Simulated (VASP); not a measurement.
# Al2O3 in VASP: notebook

Al2O3 is run at these levels: PBE; tasks: single point.

Program: VASP 6.6.1. These are calculated values, not measurements. Logs are shortened: lines on timing, memory, paths and dates and some standing lists are left out, and cuts for length are marked.

## (1) The cell of the first run

The cell holds a slab with vacuum, 20 atoms: a = 4.780 Å, b = 5.143 Å, c = 19.634 Å, α = 90.00°, β = 90.00°, γ = 90.00°.

## (2) Single point, PBE

The input, INCAR:

```
PREC = Accurate
ENCUT = 520
EDIFF = 1E-6
ISMEAR = 0
SIGMA = 0.03
LREAL = F
LASPH = T
NELM = 120
ALGO = Normal
ISIF = 2
LWAVE = F
LCHARG = F
LDIPOL = T
IDIPOL = 3
DIPOL = 0.5 0.5 0.500
GGA = PE
NBANDS = 64
GGA_COMPAT = F
NELMDL = -8
```

The input, KPOINTS:

```
Automatic mesh
0
Gamma
  4 4 1
```

The input, POSCAR:

```
Al2O3
1.0
    4.7800000000      0.0000000000      0.0000000000
    0.0000000000      5.1431249000      0.0000000000
    0.0000000000      0.0000000000     19.6338000000
O Al
12 8
Direct
    0.1625720071      0.6444159013      0.3582406562
    0.3374279929      0.1444159013      0.3582406562
    0.6970437040      0.5311672623      0.4039626617
    0.8029562960      0.0311672623      0.4039626617
    0.1549497586      0.3942838800      0.4692203847
    0.3450502414      0.8942838800      0.4692203847
    0.6549498182      0.2419391554      0.5307796039
    0.8450501818      0.7419391554      0.5307796039
    0.1970437009      0.1050557120      0.5960373006
    0.3029562991      0.6050557120      0.5960373006
    0.6625718124      0.9918070665      0.6417593286
    0.8374281876      0.4918070665      0.6417593286
    0.0272769284      0.3193387359      0.3791291647
    0.4727230716      0.8193387359      0.3791291647
   -0.0028785357      0.7513088403      0.4440751742
    0.5028785357      0.2513088403      0.4440751742
    0.4971214362      0.8849141532      0.5559248642
    0.0028785638      0.3849141532      0.5559248642
    0.5272769632      0.3168842932      0.6208708613
    0.9727230368      0.8168842932      0.6208708613
```

Potentials or basis: VASP PAW PBE potentials, release 64 (O, Al).

Started as:

```sh
$ cat potpaw_PBE.64/O/POTCAR potpaw_PBE.64/Al/POTCAR > POTCAR
$ mpirun -np 1 vasp_std > vasp.out
```

OUTCAR:

```text
PREC = Accurate
   ENCUT = 520
   EDIFF = 1E-6
   ISMEAR = 0
   LREAL = F
   LASPH = T
   NELM = 120
   ISIF = 2
   GGA = PE
   NELMDL = -8

 ion  position               nearest neighbor table
   1  0.163  0.644  0.358-  14 1.78  13 1.84  15 1.94
   2  0.337  0.144  0.358-  13 1.78  14 1.84  16 1.94
   3  0.697  0.531  0.404-  16 1.89  14 1.89  13 1.98  15 1.99
   4  0.803  0.031  0.404-  15 1.89  13 1.89  14 1.98  16 1.99
   5  0.155  0.394  0.469-  18 1.85  16 1.88  13 1.91  15 2.05
   6  0.345  0.894  0.469-  17 1.85  15 1.88  14 1.91  16 2.05
   7  0.655  0.242  0.531-  16 1.85  18 1.88  19 1.91  17 2.05
   8  0.845  0.742  0.531-  15 1.85  17 1.88  20 1.91  18 2.05
   9  0.197  0.105  0.596-  18 1.89  20 1.89  19 1.98  17 1.99
  10  0.303  0.605  0.596-  17 1.89  19 1.89  20 1.98  18 1.99
  11  0.663  0.992  0.642-  20 1.78  19 1.84  17 1.94
  12  0.837  0.492  0.642-  19 1.78  20 1.84  18 1.94
  13  0.027  0.319  0.379-   2 1.78   1 1.84   4 1.89   5 1.91   3 1.98  15 2.57  16 2.63  16 2.83
                            15 3.19  14 3.34  14 3.34
  14  0.473  0.819  0.379-   1 1.78   2 1.84   3 1.89   6 1.91   4 1.98  16 2.57  15 2.63  15 2.83
                            16 3.19  13 3.34  13 3.34
  15  0.997  0.751  0.444-   8 1.85   6 1.88   4 1.89   1 1.94   3 1.99   5 2.05  13 2.57  14 2.63
                            14 2.83  18 2.89  13 3.19  17 3.32  17 3.32
  16  0.503  0.251  0.444-   7 1.85   5 1.88   3 1.89   2 1.94   4 1.99   6 2.05  14 2.57  13 2.63
                            13 2.83  17 2.89  14 3.19  18 3.32  18 3.32
  17  0.497  0.885  0.556-   6 1.85   8 1.88  10 1.89  11 1.94   9 1.99   7 2.05  19 2.57  20 2.63
                            20 2.83  16 2.89  19 3.19  15 3.32  15 3.32
  18  0.003  0.385  0.556-   5 1.85   7 1.88   9 1.89  12 1.94  10 1.99   8 2.05  20 2.57  19 2.63
                            19 2.83  15 2.89  20 3.19  16 3.32  16 3.32
  19  0.527  0.317  0.621-  12 1.78  11 1.84  10 1.89   7 1.91   9 1.98  17 2.57  18 2.63  18 2.83
                            17 3.19  20 3.34  20 3.34
  20  0.973  0.817  0.621-  11 1.78  12 1.84   9 1.89   8 1.91  10 1.98  18 2.57  17 2.63  17 2.83
                            18 3.19  19 3.34  19 3.34

  LATTYP: Found a simple orthorhombic cell.
 ALAT       =     4.7800000000
 B/A-ratio  =     1.0759675523
 C/A-ratio  =     4.1074895397

  Lattice vectors:

 A1 = (   4.7800000000,   0.0000000000,   0.0000000000)
 A2 = (   0.0000000000,   5.1431249000,   0.0000000000)
 A3 = (   0.0000000000,   0.0000000000,  19.6338000000)

Analysis of symmetry for initial positions (statically):
=====================================================================
 Subroutine PRICEL returns:
 Original cell was already a primitive cell.

 Routine SETGRP: Setting up the symmetry group for a
 simple orthorhombic supercell.

 Subroutine GETGRP returns: Found  4 space group operations
[... 159 lines left out ...]
     AMIX_MAG =   1.60;   BMIX_MAG =  1.00
  volume/ion in A,a.u.               =      24.13       162.86
  Fermi-wavevector in a.u.,A,eV,Ry     =   0.955606  1.805833 12.424603  0.913183
  Thomas-Fermi vector in A             =   2.084459
   LORBIT       =      0    0 simple, 1 ext, 2 COOP (PROOUT), +10 PAW based schemes
   GGA     = PE    functional components
   LHFCALC =     F    Hartree Fock is set to
   AEXX    =    0.0000 exact exchange contribution
   IVDW    =     0    specifies the selected vdW correction
   LEPSILON=     F    determine dielectric tensor
   LRPA    =     F    only Hartree local field effects (RPA)
 non-spin polarized calculation
 Gauss-broadening in eV      SIGMA  =   0.03
  energy-cutoff  :      520.00
  volume of cell :      482.68
 maximum number of plane-waves:     13066
 NGX is ok and might be reduce to    36
   NGX = 17   NGY = 19   NGZ = 73

 dipolmoment           0.000000      0.000000     -0.000000 electrons x Angstroem

 number of electron      95.9999965 magnetization

 dipolmoment           0.000000      0.000000      0.000029 electrons x Angstroem

 Free energy of the ion-electron system (eV)
  ---------------------------------------------------
  ext. energy  EPLUGINS =         0.00000000
  ---------------------------------------------------
  free energy    TOTEN  =      -144.66588978 eV

  energy without entropy =     -144.66588978  energy(sigma->0) =     -144.66588978

 E-fermi :  -1.5824     XC(G=0):  -4.8647

 val. band max:       -1.7187000833   @ k =   0.2500   0.0000   0.0000
 cond. band min:       2.2982921391   @ k =   0.0000   0.0000   0.0000
 fundamental gap:      4.0169922224
 Fermi energy:        -1.5823917207

 k-point     1 :       0.0000    0.0000    0.0000
  band No.  band energies     occupation
      1     -21.1044      2.00000
      2     -20.4506      2.00000
      3     -19.2870      2.00000
      4     -19.2542      2.00000
      5     -19.1943      2.00000
      6     -19.1305      2.00000
[... 556 lines left out ...]
     59       7.5961      0.00000
     60       7.5961      0.00000
 [bands above 60 left out]

------------------------ aborting loop because EDIFF is reached ----------------------------------------

 vacuum level on the upper side and lower side of the slab       (xc-potential included)        -0.086        -0.086

  FORCE on cell =-STRESS in cart. coord.  units (eV):
  Direction    XX          YY          ZZ          XY          YZ          ZX
  --------------------------------------------------------------------------------------
  -------------------------------------------------------------------------------------
  Total        4.9329026     -0.1696223      0.0896321      0.0000000     -0.0751663      0.0000000
  in kB       16.3739625     -0.5630333      0.2975191      0.0000000     -0.2495022      0.0000000
  external PRESSURE =       5.3694827 kB  Pullay stress =       0.0000000 kB

 VOLUME and BASIS-vectors are now :
 -----------------------------------------------------------------------------
  energy-cutoff  :      520.00
  volume of cell :      482.68
      direct lattice vectors                 reciprocal lattice vectors
     4.780000000  0.000000000  0.000000000     0.209205021  0.000000000  0.000000000
     0.000000000  5.143124900  0.000000000     0.000000000  0.194434321  0.000000000
     0.000000000  0.000000000 19.633800000     0.000000000  0.000000000  0.050932575

 POSITION                                       TOTAL-FORCE (eV/Angst)
 -----------------------------------------------------------------------------------
      0.77709      3.31431      7.03363         0.013328      0.001156     -0.045670
      1.61291      0.74275      7.03363        -0.013328      0.001156     -0.045670
      3.33187      2.73186      7.93132        -0.035301     -0.004757     -0.012553
      3.83813      0.16030      7.93132         0.035301     -0.004757     -0.012553
      0.74066      2.02785      9.21258        -0.019199      0.007233      0.015380
      1.64934      4.59941      9.21258         0.019199      0.007233      0.015380
[... 12 lines left out ...]
      2.52038      1.62978     12.19005        -0.022252     -0.001032     -0.005455
      4.64962      4.20134     12.19005         0.022252     -0.001032     -0.005455
 -----------------------------------------------------------------------------------
    total drift:                               -0.000027      0.001573      0.010071

  FREE ENERGIE OF THE ION-ELECTRON SYSTEM (eV)
  ---------------------------------------------------
  free  energy   TOTEN  =      -144.6658897753 eV

  energy  without entropy=     -144.6658897753  energy(sigma->0) =     -144.66588978

 vacuum level on the upper side and lower side of the slab         4.506         4.505
```

Wall time 13 min (1 thread of Oxide Virtual Turin-like, shared host); peak memory 0.55 GiB.

Results:

* Free energy: -144.6659 eV
* Largest force: 0.048 eV/Å
* Band gap on the k mesh: 4.02 eV (least direct gap 4.04 eV)

Forces in eV/Å, atoms in the order of the input:
```
O    0.013  0.001 -0.046
O   -0.013  0.001 -0.046
O   -0.035 -0.005 -0.013
O    0.035 -0.005 -0.013
O   -0.019  0.007  0.015
O    0.019  0.007  0.015
O   -0.019 -0.007 -0.015
O    0.019 -0.007 -0.015
O   -0.035  0.005  0.013
O    0.035  0.005  0.013
O    0.013 -0.001  0.046
O   -0.013 -0.001  0.046
Al  -0.022  0.001  0.005
Al   0.022  0.001  0.005
Al  -0.004  0.018  0.033
Al   0.004  0.018  0.033
Al  -0.004 -0.018 -0.033
Al   0.004 -0.018 -0.033
Al  -0.022 -0.001 -0.005
Al   0.022 -0.001 -0.005
```

Levels at points of the mesh, in eV from the valence-band top:
| k point | band 46 | band 47 | band 48 | band 49 | band 50 | band 51 |
| --- | --- | --- | --- | --- | --- | --- |
| (0.00, 0.00, 0.00) | -0.42 | -0.08 | -0.02 | 4.02 | 4.54 | 6.20 |
| (0.50, 0.00, 0.00) | -0.55 | 0.00 | 0.00 | 5.33 | 5.33 | 5.90 |
| (0.00, 0.50, 0.00) | -0.39 | -0.34 | -0.34 | 5.47 | 5.47 | 5.49 |
| (0.50, 0.50, 0.00) | -0.44 | -0.42 | -0.42 | 5.83 | 5.83 | 5.83 |

## (3) Single point, PBE

The input, INCAR:

```
SYSTEM = Al2O3
PREC = Accurate
ENCUT = 520
EDIFF = 1E-6
ISMEAR = 0
SIGMA = 0.03
LREAL = .False.
LASPH = .True.
NELM = 120
ALGO = Normal
ISIF = 2
LWAVE = .False.
LCHARG = .False.
LDIPOL = .True.
IDIPOL = 3
DIPOL = 0.5 0.5 0.500
GGA = PE
NBANDS = 64
GGA_COMPAT = .False.
NELMDL = -8
```

The input, KPOINTS:

```
regular mesh
0
Gamma
  6 6 1
  0 0 0
```

The input, POSCAR:

```
Al2O3
1.0
    4.7800000000      0.0000000000      0.0000000000
    0.0000000000      5.1431249000      0.0000000000
    0.0000000000      0.0000000000     19.6338000000
O Al
12 8
Direct
    0.1627365873      0.6449099481      0.3581464313
    0.3372634127      0.1449099481      0.3581464313
    0.6967184251      0.5315027180      0.4039172461
    0.8032815749      0.0315027180      0.4039172461
    0.1547062327      0.3945621273      0.4692241257
    0.3452937673      0.8945621273      0.4692241257
    0.6547062481      0.2416609029      0.5307758785
    0.8452937519      0.7416609029      0.5307758785
    0.1967184055      0.1047202590      0.5960827448
    0.3032815945      0.6047202590      0.5960827448
    0.6627365312      0.9913130386      0.6418535637
    0.8372634688      0.4913130386      0.6418535637
    0.0271954164      0.3198959760      0.3791359528
    0.4728045836      0.8198959760      0.3791359528
   -0.0027553399      0.7516288910      0.4440754123
    0.5027553399      0.2516288910      0.4440754123
    0.4972446391      0.8845941079      0.5559245985
    0.0027553609      0.3845941079      0.5559245985
    0.5271954331      0.3163270312      0.6208640464
    0.9728045669      0.8163270312      0.6208640464
```

Potentials or basis: VASP PAW PBE potentials, release 64 (O, Al).

Started as:

```sh
$ cat potpaw_PBE.64/O/POTCAR potpaw_PBE.64/Al/POTCAR > POTCAR
$ mpirun -np 1 vasp_std > vasp.out
```

OUTCAR:

```text
SYSTEM = Al2O3
   PREC = Accurate
   ENCUT = 520
   EDIFF = 1E-6
   ISMEAR = 0
   LREAL = .False.
   LASPH = .True.
   NELM = 120
   ISIF = 2
   GGA = PE
   NELMDL = -8

 ion  position               nearest neighbor table
   1  0.163  0.645  0.358-  14 1.78  13 1.84  15 1.94
   2  0.337  0.145  0.358-  13 1.78  14 1.84  16 1.94
   3  0.697  0.532  0.404-  16 1.88  14 1.89  13 1.98  15 1.99
   4  0.803  0.032  0.404-  15 1.88  13 1.89  14 1.98  16 1.99
   5  0.155  0.395  0.469-  18 1.85  16 1.88  13 1.91  15 2.05
   6  0.345  0.895  0.469-  17 1.85  15 1.88  14 1.91  16 2.05
   7  0.655  0.242  0.531-  16 1.85  18 1.88  19 1.91  17 2.05
   8  0.845  0.742  0.531-  15 1.85  17 1.88  20 1.91  18 2.05
   9  0.197  0.105  0.596-  18 1.88  20 1.89  19 1.98  17 1.99
  10  0.303  0.605  0.596-  17 1.88  19 1.89  20 1.98  18 1.99
  11  0.663  0.991  0.642-  20 1.78  19 1.84  17 1.94
  12  0.837  0.491  0.642-  19 1.78  20 1.84  18 1.94
  13  0.027  0.320  0.379-   2 1.78   1 1.84   4 1.89   5 1.91   3 1.98  15 2.56  16 2.63  16 2.83
                            15 3.19  14 3.34  14 3.34
  14  0.473  0.820  0.379-   1 1.78   2 1.84   3 1.89   6 1.91   4 1.98  16 2.56  15 2.63  15 2.83
                            16 3.19  13 3.34  13 3.34
  15  0.997  0.752  0.444-   8 1.85   6 1.88   4 1.88   1 1.94   3 1.99   5 2.05  13 2.56  14 2.63
                            14 2.83  18 2.90  13 3.19  17 3.32  17 3.32
  16  0.503  0.252  0.444-   7 1.85   5 1.88   3 1.88   2 1.94   4 1.99   6 2.05  14 2.56  13 2.63
                            13 2.83  17 2.90  14 3.19  18 3.32  18 3.32
  17  0.497  0.885  0.556-   6 1.85   8 1.88  10 1.88  11 1.94   9 1.99   7 2.05  19 2.56  20 2.63
                            20 2.83  16 2.90  19 3.19  15 3.32  15 3.32
  18  0.003  0.385  0.556-   5 1.85   7 1.88   9 1.88  12 1.94  10 1.99   8 2.05  20 2.56  19 2.63
                            19 2.83  15 2.90  20 3.19  16 3.32  16 3.32
  19  0.527  0.316  0.621-  12 1.78  11 1.84  10 1.89   7 1.91   9 1.98  17 2.56  18 2.63  18 2.83
                            17 3.19  20 3.34  20 3.34
  20  0.973  0.816  0.621-  11 1.78  12 1.84   9 1.89   8 1.91  10 1.98  18 2.56  17 2.63  17 2.83
                            18 3.19  19 3.34  19 3.34

  LATTYP: Found a simple orthorhombic cell.
 ALAT       =     4.7800000000
 B/A-ratio  =     1.0759675523
 C/A-ratio  =     4.1074895397

  Lattice vectors:

[... 199 lines left out ...]

 number of electron      95.9999967 magnetization

 dipolmoment           0.000000      0.000000      0.000002 electrons x Angstroem

 Free energy of the ion-electron system (eV)
  ---------------------------------------------------
  ext. energy  EPLUGINS =         0.00000000
  ---------------------------------------------------
  free energy    TOTEN  =      -144.66682428 eV

  energy without entropy =     -144.66682428  energy(sigma->0) =     -144.66682428

 E-fermi :  -1.5531     XC(G=0):  -4.8652

 val. band max:       -1.7148337726   @ k =   0.3333   0.0000   0.0000
 cond. band min:       2.2966941560   @ k =   0.0000   0.0000   0.0000
 fundamental gap:      4.0115279285
 Fermi energy:        -1.5531305808

 k-point     1 :       0.0000    0.0000    0.0000
  band No.  band energies     occupation
      1     -21.1142      2.00000
      2     -20.4557      2.00000
      3     -19.2992      2.00000
      4     -19.2665      2.00000
      5     -19.2051      2.00000
      6     -19.1415      2.00000
[... 997 lines left out ...]
     59       7.5858      0.00000
     60       7.5858      0.00000
 [bands above 60 left out]

------------------------ aborting loop because EDIFF is reached ----------------------------------------

 vacuum level on the upper side and lower side of the slab       (xc-potential included)        -0.088        -0.088

  FORCE on cell =-STRESS in cart. coord.  units (eV):
  Direction    XX          YY          ZZ          XY          YZ          ZX
  --------------------------------------------------------------------------------------
  -------------------------------------------------------------------------------------
  Total        4.8285605     -0.1859812     -0.0479707      0.0000000      0.0957028      0.0000000
  in kB       16.0276159     -0.6173340     -0.1592309      0.0000000      0.3176699      0.0000000
  external PRESSURE =       5.0836836 kB  Pullay stress =       0.0000000 kB

 VOLUME and BASIS-vectors are now :
 -----------------------------------------------------------------------------
  energy-cutoff  :      520.00
  volume of cell :      482.68
      direct lattice vectors                 reciprocal lattice vectors
     4.780000000  0.000000000  0.000000000     0.209205021  0.000000000  0.000000000
     0.000000000  5.143124900  0.000000000     0.000000000  0.194434321  0.000000000
     0.000000000  0.000000000 19.633800000     0.000000000  0.000000000  0.050932575

 POSITION                                       TOTAL-FORCE (eV/Angst)
 -----------------------------------------------------------------------------------
      0.77788      3.31685      7.03178        -0.004721     -0.008147     -0.010981
      1.61212      0.74529      7.03178         0.004721     -0.008147     -0.010981
      3.33031      2.73358      7.93043        -0.006159     -0.004450      0.000345
      3.83969      0.16202      7.93043         0.006159     -0.004450      0.000345
      0.73950      2.02928      9.21265        -0.004604      0.002564      0.007914
      1.65050      4.60084      9.21265         0.004604      0.002564      0.007914
[... 12 lines left out ...]
      2.51999      1.62691     12.18992        -0.015603      0.004162      0.022107
      4.65001      4.19847     12.18992         0.015603      0.004162      0.022107
 -----------------------------------------------------------------------------------
    total drift:                               -0.000013      0.000465      0.000942

  FREE ENERGIE OF THE ION-ELECTRON SYSTEM (eV)
  ---------------------------------------------------
  free  energy   TOTEN  =      -144.6668242789 eV

  energy  without entropy=     -144.6668242789  energy(sigma->0) =     -144.66682428

 vacuum level on the upper side and lower side of the slab         4.510         4.510
```

stdout:

```text
POSCAR found type information on POSCAR O Al
 POSCAR found :  2 types and      20 ions
 scaLAPACK will be used
 -----------------------------------------------------------------------------
|                                                                             |
|                                                                             |
|     You have a (more or less) 'large supercell' and for larger cells it     |
|     might be more efficient to use real-space projection operators.         |
|     Therefore, try LREAL= Auto in the INCAR file.                           |
|     Mind: For very accurate calculation, you might also keep the            |
|     reciprocal projection scheme (i.e. LREAL=.FALSE.).                      |
|                                                                             |
 -----------------------------------------------------------------------------

 LDA part: xc-table for (Slater+PW92), standard interpolation
 POSCAR, INCAR and KPOINTS ok, starting setup
 FFT: planning ... GRIDC
 FFT: planning ... GRID_SOFT
 FFT: planning ... GRID
 WAVECAR not read
 entering main loop
```

Run time: 24 min. Hardware: 1 thread of Oxide Virtual Turin-like, shared host; peak memory 0.65 GiB.

Results:

```
Free energy            : -144.6668 eV
Largest force          : 0.027 eV/Å
Band gap on the k mesh : 4.01 eV (least direct gap 4.04 eV)
```

Forces on the atoms (eV/Å):
```
O   -0.005 -0.008 -0.011
O    0.005 -0.008 -0.011
O   -0.006 -0.004  0.000
O    0.006 -0.004  0.000
O   -0.005  0.003  0.008
O    0.005  0.003  0.008
O   -0.005 -0.003 -0.008
O    0.005 -0.003 -0.008
O   -0.006  0.004  0.000
O    0.006  0.004  0.000
O   -0.005  0.008  0.011
O    0.005  0.008  0.011
Al  -0.016 -0.004 -0.022
Al   0.016 -0.004 -0.022
Al  -0.004  0.016  0.018
Al   0.004  0.016  0.018
Al  -0.004 -0.016 -0.018
Al   0.004 -0.016 -0.018
Al  -0.016  0.004  0.022
Al   0.016  0.004  0.022
```

Levels at points of the mesh, in eV from the valence-band top:
```csv
k point,band 44,band 45,band 46,band 47,band 48,band 49,band 50,band 51,band 52,band 53
"(0.00, 0.00, 0.00)",-0.77,-0.59,-0.43,-0.09,-0.03,4.01,4.54,6.20,6.48,6.61
"(0.50, 0.00, 0.00)",-0.94,-0.56,-0.56,-0.01,-0.01,5.33,5.33,5.89,5.89,7.76
"(0.00, 0.50, 0.00)",-0.96,-0.40,-0.40,-0.35,-0.35,5.47,5.47,5.49,5.49,7.66
"(0.50, 0.50, 0.00)",-0.99,-0.45,-0.45,-0.43,-0.43,5.83,5.83,5.83,5.83,8.54
```
